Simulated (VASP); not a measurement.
# Mn (Pm-3m) in VASP: notebook

Mn is run at these levels: PBE, HSE06; tasks: single point.

Everything below comes from runs of VASP 6.6.1. Logs are shortened: lines on timing, memory, paths and dates and some standing lists are left out, and cuts for length are marked.

### 1 The cell of the first run

The structure is cubic, space group Pm-3m (No. 221). Conventional cell: a = 2.373 Å, b = 2.373 Å, c = 2.373 Å, α = 90.00°, β = 90.00°, γ = 90.00°. Mn (site symmetry m-3m) has 6 Mn at 2.37 Å within 3.1 Å.

### 2 Single point, PBE, collinear spin, antiferromagnetic start

File INCAR:

```
PREC = Accurate ; ENCUT = 520
EDIFF = 1E-6 ; ISMEAR = -1
SIGMA = 0.1 ; LREAL = F
LASPH = T ; NELM = 150
ALGO = Normal ; ISIF = 2
LWAVE = F ; LCHARG = F
ISPIN = 2 ; MAGMOM = 2.238 -2.238
LORBIT = 11 ; LMAXMIX = 4
GGA = PE ; NBANDS = 24
```

File KPOINTS:

```
Automatic mesh
0
Gamma
  6 6 6
```

File POSCAR:

```
Mn
1.0
    0.0000000000      2.3731139295      2.3731139295
    2.3731139295      0.0000000000      2.3731139295
    2.3731139295      2.3731139295      0.0000000000
Mn
2
Direct
    0.0000000000      0.0000000000      0.0000000000
    0.5000000000      0.5000000000      0.5000000000
```

Potentials or basis: VASP PAW PBE potentials, release 64 (Mn_pv).

Command:

```console
$ cat potpaw_PBE.64/Mn_pv/POTCAR > POTCAR
$ mpirun -np 1 vasp_std > vasp.out
```

OUTCAR:

```text
PREC = Accurate
   ENCUT = 520
   EDIFF = 1E-6
   ISMEAR = -1
   LREAL = F
   LASPH = T
   NELM = 150
   ISIF = 2
   ISPIN = 2
   LORBIT = 11
   GGA = PE

 ion  position               nearest neighbor table
   1  0.000  0.000  0.000-   2 2.37   2 2.37   2 2.37   2 2.37   2 2.37   2 2.37
   2  0.500  0.500  0.500-   1 2.37   1 2.37   1 2.37   1 2.37   1 2.37   1 2.37

  LATTYP: Found a face centered cubic cell.
 ALAT       =     4.7462278590

  Lattice vectors:

 A1 = (   0.0000000000,   2.3731139295,   2.3731139295)
 A2 = (   2.3731139295,   0.0000000000,   2.3731139295)
 A3 = (   2.3731139295,   2.3731139295,   0.0000000000)

Analysis of symmetry for initial positions (statically):
=====================================================================
 Subroutine PRICEL returns following result:

  LATTYP: Found a simple cubic cell.
 ALAT       =     2.3731139295
[... 12 lines left out ...]
 Subroutine GETGRP returns: Found 48 space group operations
 (whereof 48 operations were pure point group operations)
 out of a pool of 48 trial point group operations.

The static configuration has the point symmetry O_h .

Analysis of symmetry for dynamics (positions and initial velocities):
=====================================================================
 Subroutine PRICEL returns following result:

  LATTYP: Found a simple cubic cell.
 ALAT       =     2.3731139295
[... 12 lines left out ...]
 Subroutine GETGRP returns: Found 48 space group operations
 (whereof 48 operations were pure point group operations)
 out of a pool of 48 trial point group operations.

The dynamic configuration has the point symmetry O_h .

Analysis of structural, dynamic, and magnetic symmetry:
=====================================================================
 Subroutine PRICEL returns following result:

  LATTYP: Found a simple cubic cell.
 ALAT       =     2.3731139295
[... 12 lines left out ...]
 Subroutine GETGRP returns: Found 48 space group operations
 (whereof 48 operations were pure point group operations)
 out of a pool of 48 trial point group operations.

The overall configuration has the point symmetry O_h .

 Subroutine INISYM returns: Found 48 space group operations
 (whereof 48 operations are pure point group operations),
 and found     2 'primitive' translations

----------------------------------------------------------------------------------------

                                     Primitive cell

  volume of cell :      13.3646

[... 99 lines left out ...]
  Fermi-wavevector in a.u.,A,eV,Ry     =   1.622074  3.065276 35.798621  2.631124
  Thomas-Fermi vector in A             =   2.715747
   LORBIT       =     11    0 simple, 1 ext, 2 COOP (PROOUT), +10 PAW based schemes
   GGA     = PE    functional components
   LHFCALC =     F    Hartree Fock is set to
   AEXX    =    0.0000 exact exchange contribution
   IVDW    =     0    specifies the selected vdW correction
   LEPSILON=     F    determine dielectric tensor
   LRPA    =     F    only Hartree local field effects (RPA)
 spin polarized calculation
  energy-cutoff  :      520.00
  volume of cell :       26.73
 maximum number of plane-waves:       745
 NGX is ok and might be reduce to    28

 number of electron      25.9999991 magnetization      -0.0000000

 number of electron      25.9999991 magnetization       0.0000000

 Free energy of the ion-electron system (eV)
  ---------------------------------------------------
  ext. energy  EPLUGINS =         0.00000000
  ---------------------------------------------------
  free energy    TOTEN  =       -16.63957235 eV

  energy without entropy =      -16.57097567  energy(sigma->0) =      -16.60527401

 E-fermi :   8.4108     XC(G=0): -12.5831

 val. band max:        8.3451933854   @ k =   0.5000   0.1667   0.0000
 cond. band min:       8.4611541460   @ k =  -0.3333   0.3333   0.0000
 fundamental gap:      0.1159607606
 Fermi energy:         8.4107807894

 spin component 1

 k-point     1 :       0.0000    0.0000    0.0000
  band No.  band energies     occupation
      1     -40.9214      1.00000
      2     -40.9214      1.00000
      3     -40.9214      1.00000
      4     -38.4611      1.00000
      5     -38.4611      1.00000
      6     -38.4611      1.00000
[... 421 lines left out ...]
     23      26.8479      0.00000
     24      29.8963      0.00000
 Fermi energy:         8.4107807894

 spin component 2

 k-point     1 :       0.0000    0.0000    0.0000
  band No.  band energies     occupation
      1     -40.9214      1.00000
      2     -40.9214      1.00000
      3     -40.9214      1.00000
      4     -38.4611      1.00000
      5     -38.4611      1.00000
      6     -38.4611      1.00000
[... 421 lines left out ...]
     23      26.8479      0.00000
     24      29.8963      0.00000

------------------------ aborting loop because EDIFF is reached ----------------------------------------

  FORCE on cell =-STRESS in cart. coord.  units (eV):
  Direction    XX          YY          ZZ          XY          YZ          ZX
  --------------------------------------------------------------------------------------
  -------------------------------------------------------------------------------------
  Total       -0.0513174     -0.0513174     -0.0513174      0.0000000     -0.0000000      0.0000000
  in kB       -3.0760248     -3.0760248     -3.0760248      0.0000000     -0.0000000      0.0000000
  external PRESSURE =      -3.0760248 kB  Pullay stress =       0.0000000 kB

 VOLUME and BASIS-vectors are now :
 -----------------------------------------------------------------------------
  energy-cutoff  :      520.00
  volume of cell :       26.73
      direct lattice vectors                 reciprocal lattice vectors
     0.000000000  2.373113930  2.373113930    -0.210693635  0.210693635  0.210693635
     2.373113930  0.000000000  2.373113930     0.210693635 -0.210693635  0.210693635
     2.373113930  2.373113930  0.000000000     0.210693635  0.210693635 -0.210693635

 POSITION                                       TOTAL-FORCE (eV/Angst)
 -----------------------------------------------------------------------------------
      0.00000      0.00000      0.00000         0.000000     -0.000000     -0.000000
      2.37311      2.37311      2.37311        -0.000000      0.000000      0.000000
 -----------------------------------------------------------------------------------
    total drift:                                0.000000      0.000000      0.000000

  FREE ENERGIE OF THE ION-ELECTRON SYSTEM (eV)
  ---------------------------------------------------
  free  energy   TOTEN  =       -16.6395723517 eV

  energy  without entropy=      -16.5709756715  energy(sigma->0) =      -16.60527401

 total charge

# of ion       s       p       d       tot
------------------------------------------
    1        0.411   6.271   5.140  11.823
    2        0.411   6.271   5.140  11.823
--------------------------------------------------
tot          0.822  12.542  10.281  23.645

 magnetization (x)

# of ion       s       p       d       tot
------------------------------------------
    1        0.040   0.018   2.248   2.306
    2       -0.040  -0.018  -2.248  -2.306
--------------------------------------------------
tot          0.000   0.000   0.000   0.000
```

OSZICAR:

```text
N       E                     dE             d eps       ncg     rms          rms(c)
DAV:   1     0.254001814738E+03    0.25400E+03   -0.14638E+04  1584   0.144E+03
DAV:   2    -0.830629719569E+01   -0.26231E+03   -0.25123E+03  1584   0.391E+02
DAV:   3    -0.184354745331E+02   -0.10129E+02   -0.10079E+02  1712   0.895E+01
DAV:   4    -0.185378858789E+02   -0.10241E+00   -0.10240E+00  1752   0.879E+00
DAV:   5    -0.185398460601E+02   -0.19602E-02   -0.19602E-02  1776   0.123E+00    0.144E+01
DAV:   6    -0.166564786545E+02    0.18834E+01   -0.78378E+00  1600   0.353E+01    0.730E+00
DAV:   7    -0.166256082950E+02    0.30870E-01   -0.55483E-01  1592   0.916E+00    0.308E+00
DAV:   8    -0.166386779506E+02   -0.13070E-01   -0.36557E-02  1808   0.134E+00    0.128E+00
DAV:   9    -0.166388851333E+02   -0.20718E-03   -0.49321E-02  1832   0.131E+00    0.293E-01
DAV:  10    -0.166394224192E+02   -0.53729E-03   -0.23433E-03  1672   0.411E-01    0.176E-01
DAV:  11    -0.166395594392E+02   -0.13702E-03   -0.51277E-04  1704   0.198E-01    0.492E-02
DAV:  12    -0.166395715977E+02   -0.12158E-04   -0.37773E-05  1696   0.440E-02    0.155E-02
DAV:  13    -0.166395723517E+02   -0.75404E-06   -0.40735E-06  1664   0.151E-02
   1 F= -.16639572E+02 E0= -.16605274E+02  d E =-.685967E-01  mag=    -0.0000
```

stdout:

```text
POSCAR found type information on POSCAR Mn
 POSCAR found :  1 types and       2 ions
 scaLAPACK will be used
 LDA part: xc-table for (Slater+PW92), standard interpolation
 POSCAR, INCAR and KPOINTS ok, starting setup
 FFT: planning ... GRIDC
 FFT: planning ... GRID_SOFT
 FFT: planning ... GRID
 WAVECAR not read
 entering main loop
```

Run time: 25 s. Hardware: 1 thread of Intel Xeon Platinum 8259CL at 2.50GHz (Skylake/Cascade Lake), shared host; peak memory 0.17 GiB.

Results:

| Property | Result |
| --- | --- |
| Free energy | -16.6396 eV |
| Pressure | -0.3 GPa |
| Band gap on the k mesh | zero (filled and empty bands overlap) |
| Net moment | 0.00 μB per cell |
| Site moments | Mn +2.31, -2.31 μB |
| Valence electrons inside the program's atomic spheres | Mn 11.82 |

Caveat: the k points lie up to 0.38 Å⁻¹ apart.

### 3 Single point, PBE

This run uses another cell than the first one: it holds 1 atom, not 2.

File INCAR:

```
ALGO = Normal
EDIFF = 1E-7
ENCUT = 520
GGA = PE
ISIF = 2
ISMEAR = -1
LASPH = T
LCHARG = F
LREAL = F
LWAVE = F
NBANDS = 12
NELM = 100
PREC = Accurate
SIGMA = 0.1
```

File KPOINTS:

```
k-points
0
Gamma
  22 22 22
```

File POSCAR:

```
Mn
1.0
    2.2846319817      0.0000000000      0.0000000000
    0.0000000000      2.2846319817      0.0000000000
    0.0000000000      0.0000000000      2.2846319817
Mn
1
Direct
    0.0000000000      0.0000000000      0.0000000000
```

Potentials or basis: VASP PAW PBE potentials, release 64 (Mn_pv).

Command:

```console
$ cat potpaw_PBE.64/Mn_pv/POTCAR > POTCAR
$ mpirun -np 1 vasp_std > vasp.out
```

OUTCAR:

```text
EDIFF = 1E-7
   ENCUT = 520
   GGA = PE
   ISIF = 2
   ISMEAR = -1
   LASPH = T
   LREAL = F
   NELM = 100
   PREC = Accurate

 ion  position               nearest neighbor table
   1  0.000  0.000  0.000-

  LATTYP: Found a simple cubic cell.
 ALAT       =     2.2846319817

  Lattice vectors:

 A1 = (   2.2846319817,   0.0000000000,   0.0000000000)
 A2 = (   0.0000000000,   2.2846319817,   0.0000000000)
 A3 = (   0.0000000000,   0.0000000000,   2.2846319817)

Analysis of symmetry for initial positions (statically):
=====================================================================
 Subroutine PRICEL returns:
 Original cell was already a primitive cell.

 Routine SETGRP: Setting up the symmetry group for a
 simple cubic supercell.

 Subroutine GETGRP returns: Found 48 space group operations
 (whereof 48 operations were pure point group operations)
 out of a pool of 48 trial point group operations.

The static configuration has the point symmetry O_h .

Analysis of symmetry for dynamics (positions and initial velocities):
=====================================================================
 Subroutine PRICEL returns:
 Original cell was already a primitive cell.

 Routine SETGRP: Setting up the symmetry group for a
 simple cubic supercell.

 Subroutine GETGRP returns: Found 48 space group operations
 (whereof 48 operations were pure point group operations)
 out of a pool of 48 trial point group operations.

The dynamic configuration has the point symmetry O_h .

 Subroutine INISYM returns: Found 48 space group operations
 (whereof 48 operations are pure point group operations),
 and found     1 'primitive' translations

----------------------------------------------------------------------------------------

                                     Primitive cell

[... 112 lines left out ...]
   LORBIT       =      0    0 simple, 1 ext, 2 COOP (PROOUT), +10 PAW based schemes
   GGA     = PE    functional components
   LHFCALC =     F    Hartree Fock is set to
   AEXX    =    0.0000 exact exchange contribution
   IVDW    =     0    specifies the selected vdW correction
   LEPSILON=     F    determine dielectric tensor
   LRPA    =     F    only Hartree local field effects (RPA)
 non-spin polarized calculation
  energy-cutoff  :      520.00
  volume of cell :       11.92
 maximum number of plane-waves:       341
 NGX is ok and might be reduce to    18

 number of electron      13.0000022 magnetization

 Free energy of the ion-electron system (eV)
  ---------------------------------------------------
  ext. energy  EPLUGINS =         0.00000000
  ---------------------------------------------------
  free energy    TOTEN  =        -8.08961917 eV

  energy without entropy =       -8.03053247  energy(sigma->0) =       -8.06007582

 E-fermi :   9.4456     XC(G=0): -13.2760

 val. band max:        9.4417511071   @ k =   0.3636   0.3182   0.0455
 cond. band min:       9.4460898418   @ k =   0.5000   0.2273   0.0000
 fundamental gap:      0.0043387347
 Fermi energy:         9.4455536362

 k-point     1 :       0.0000    0.0000    0.0000
  band No.  band energies     occupation
      1     -38.2787      2.00000
      2     -38.2787      2.00000
      3     -38.2787      2.00000
      4       1.4518      2.00000
      5       5.7809      2.00000
      6       5.7809      2.00000
      7      11.0918      0.00000
      8      11.0918      0.00000
      9      11.0918      0.00000
     10      29.7841      0.00000
     11      29.7841      0.00000
     12      29.7841      0.00000
[... 331 lines left out ...]
 k-point    24 :       0.0909    0.0909    0.0000
  band No.  band energies     occupation
      1     -38.3473      2.00000
      2     -38.3392      2.00000
      3     -38.2666      2.00000
      4       1.9851      2.00000
      5       5.9494      2.00000
      6       6.0791      2.00000
      7      10.7612      0.00000
      8      10.9141      0.00000
      9      10.9732      0.00000
     10      27.5314      0.00000
     11      27.9393      0.00000
     12      30.5803      0.00000

 [... further k-points ...]

------------------------ aborting loop because EDIFF is reached ----------------------------------------

  FORCE on cell =-STRESS in cart. coord.  units (eV):
  Direction    XX          YY          ZZ          XY          YZ          ZX
  --------------------------------------------------------------------------------------
  -------------------------------------------------------------------------------------
  Total        0.0041314      0.0041314      0.0041314     -0.0000000     -0.0000000      0.0000000
  in kB        0.5550800      0.5550800      0.5550800     -0.0000000     -0.0000000      0.0000000
  external PRESSURE =       0.5550800 kB  Pullay stress =       0.0000000 kB

 VOLUME and BASIS-vectors are now :
 -----------------------------------------------------------------------------
  energy-cutoff  :      520.00
  volume of cell :       11.92
      direct lattice vectors                 reciprocal lattice vectors
     2.284631982  0.000000000  0.000000000     0.437707258  0.000000000  0.000000000
     0.000000000  2.284631982  0.000000000     0.000000000  0.437707258  0.000000000
     0.000000000  0.000000000  2.284631982     0.000000000  0.000000000  0.437707258

 POSITION                                       TOTAL-FORCE (eV/Angst)
 -----------------------------------------------------------------------------------
      0.00000      0.00000      0.00000         0.000000      0.000000      0.000000
 -----------------------------------------------------------------------------------
    total drift:                                0.000000      0.000000     -0.000000

  FREE ENERGIE OF THE ION-ELECTRON SYSTEM (eV)
  ---------------------------------------------------
  free  energy   TOTEN  =        -8.0896191729 eV

  energy  without entropy=       -8.0305324651  energy(sigma->0) =       -8.06007582
```

OSZICAR:

```text
N       E                     dE             d eps       ncg     rms          rms(c)
DAV:   1     0.825950085596E+02    0.82595E+02   -0.78982E+03  8828   0.137E+03
DAV:   2    -0.767998481032E+01   -0.90275E+02   -0.86598E+02  8992   0.316E+02
DAV:   3    -0.919941619423E+01   -0.15194E+01   -0.15143E+01  9580   0.486E+01
DAV:   4    -0.920994846442E+01   -0.10532E-01   -0.10532E-01  9404   0.392E+00
DAV:   5    -0.921010354362E+01   -0.15508E-03   -0.15508E-03  9556   0.476E-01    0.109E+01
DAV:   6    -0.814397867552E+01    0.10661E+01   -0.41389E+00  9196   0.353E+01    0.178E+00
DAV:   7    -0.809492800505E+01    0.49051E-01   -0.18050E-01  9280   0.745E+00    0.938E-01
DAV:   8    -0.808961031449E+01    0.53177E-02   -0.35194E-03  9276   0.741E-01    0.148E-01
DAV:   9    -0.808963785974E+01   -0.27545E-04   -0.50166E-04  9368   0.333E-01    0.212E-02
DAV:  10    -0.808961788938E+01    0.19970E-04   -0.10934E-05  9488   0.522E-02    0.544E-03
DAV:  11    -0.808961886599E+01   -0.97660E-06   -0.16626E-06  9512   0.231E-02    0.595E-04
DAV:  12    -0.808961910410E+01   -0.23811E-06   -0.22903E-08  5124   0.209E-03    0.157E-04
DAV:  13    -0.808961917285E+01   -0.68753E-07   -0.16865E-09  4568   0.555E-04
   1 F= -.80896192E+01 E0= -.80600758E+01  d E =-.590867E-01
```

stdout:

```text
POSCAR found type information on POSCAR Mn
 POSCAR found :  1 types and       1 ions
 scaLAPACK will be used
 LDA part: xc-table for (Slater+PW92), standard interpolation
 POSCAR, INCAR and KPOINTS ok, starting setup
 FFT: planning ... GRIDC
 FFT: planning ... GRID_SOFT
 FFT: planning ... GRID
 WAVECAR not read
 entering main loop
```

Run time: 30 s. Hardware: 1 thread of AMD EPYC 7R13 (Zen 3), shared host; peak memory 0.13 GiB.

Results:

| Quantity | Value |
| --- | --- |
| Free energy | -8.0896 eV |
| Pressure | 0.1 GPa |

Caveat: the run has no spin polarisation.

(Part 1 of 2 ends here.)
